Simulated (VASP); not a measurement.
A run of VASP 6.6.1 is set up as follows.

INCAR

```
SYSTEM = P
ALGO     = Normal         ! electronic algorithm
EDIFF    = 1E-6           ! SCF threshold, eV
ENCUT    = 500            ! plane-wave cutoff, eV
GGA      = PE             ! functional
GGA_COMPAT= .False.      
ISIF     = 2              ! what is computed and relaxed
ISMEAR   = -1             ! smearing method
LASPH    = .True.         ! aspherical terms in the spheres
LCHARG   = .False.        ! write CHGCAR
LREAL    = .False.        ! projectors in reciprocal space
LWAVE    = .False.        ! write WAVECAR
NBANDS   = 8              ! bands
NELM     = 120            ! most SCF steps
PREC     = Accurate       ! precision mode
SIGMA    = 0.03           ! smearing width, eV
```

File KPOINTS:

```
k-points
0
Gamma
  11 11 11
  0 0 0
```

POSCAR

```
P
1.0
    2.4463354221      0.0000000000      0.0000000000
    0.0000000000      2.4463354221      0.0000000000
    0.0000000000      0.0000000000      2.4463354221
P
1
Direct
    0.0000000000      0.0000000000      0.0000000000
```

Potentials or basis: VASP PAW PBE potentials, release 64 (P).

Command:

```bash
$ cat potpaw_PBE.64/P/POTCAR > POTCAR
$ mpirun -np 1 vasp_std > vasp.out
```

(1) Estimate the pressure.

Results:

(1) 0.0 GPa.

Time and hardware: the PBE single point behind this took 4.9 s of wall time on one MPI rank of Intel Xeon 8259CL. The host was shared with other jobs, which can slow a run.
